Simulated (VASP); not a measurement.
Set up this calculation in VASP 6.6.1, as the native input.

```
Task                   : single point
Functional             : RPBE
Dispersion             : D4
Potentials or basis    : VASP PAW PBE potentials, release 64 (Ni, Si)
Cutoff                 : 520 eV
k mesh                 : 6 × 7 × 4
Occupations            : fermi-dirac, width 0.05 eV
Spin                   : collinear spin, ferromagnetic start
Starting moments       : [1.0, 1.0, 1.0, 1.0, 1.0, 1.0, 1.0, 1.0, 0.0, 0.0, 0.0, 0.0] μB
Dipole correction      : no
Further INCAR settings : ALGO = Normal; EDIFF = 1e-06; NBANDS = 64
```

The structure of SiNi2 lies in POSCAR:

```
SiNi2
1.0
    4.8851608344      0.0000000000      0.0000000000
    0.0000000000      3.6959764084      0.0000000000
    0.0000000000      0.0000000000      6.9922584366
Ni Si
8 4
Direct
    0.3283271667      0.7500000000      0.9394027699
    0.6716728333      0.2500000000      0.0605972301
    0.1716728333      0.2500000000      0.4394027699
    0.8283271667      0.7500000000      0.5605972301
    0.4563783326      0.7500000000      0.2913064357
    0.5436216674      0.2500000000      0.7086935643
    0.0436216674      0.2500000000      0.7913064357
    0.9563783326      0.7500000000      0.2086935643
    0.7943627315      0.7500000000      0.8874019750
    0.2056372685      0.2500000000      0.1125980250
    0.7056372685      0.2500000000      0.3874019750
    0.2943627315      0.7500000000      0.6125980250
```

The input as run:

INCAR

```
SYSTEM = SiNi2
  ALGO = Normal
  EDIFF = 1E-6
  ENCUT = 520
  GGA = RP
  ISIF = 2
  ISMEAR = -1
  ISPIN = 2
  IVDW = 13
  KPAR = 4
  LASPH = .TRUE.
  LCHARG = .FALSE.
  LMAXMIX = 4
  LORBIT = 11
  LREAL = .FALSE.
  LWAVE = .FALSE.
  MAGMOM = 1 1 1 1 1 1 1 1 0 0 0 0
  NBANDS = 64
  NELM = 150
  PREC = Accurate
  SIGMA = 0.05
```

KPOINTS

```
k-points
0
G
  6 7 4
  0 0 0
```

Potentials or basis: VASP PAW PBE potentials, release 64 (Ni, Si).

The run is started by

```sh
$ cat potpaw_PBE.64/Ni/POTCAR potpaw_PBE.64/Si/POTCAR > POTCAR
$ mpirun -np 4 vasp_std > vasp.out
```

Results of the run:

```yaml
Pressure: -0.1 GPa
Largest_force: 0.010 eV/Å
Band_gap_on_the_k_mesh: zero (filled and empty bands overlap)
Net_moment: 0.00 μB per cell
Valence_electrons_inside_the_program's_atomic_spheres: Ni 9.62, 9.53 (each value once); Si 1.64
Dispersion_energy_per_atom: -1.036 eV
```

Caveat: the dispersion term is far too large for a dense solid, which distorts pressure and volume; the moments typed at the start vanished in this run; the PAW data sets were made with another functional, which shifts forces and pressure a little.

It took 4 min on 4 MPI ranks on Intel(R) Xeon(R) 6975P-C (Granite Rapids), on a shared host, peak memory 0.61 GiB a rank.
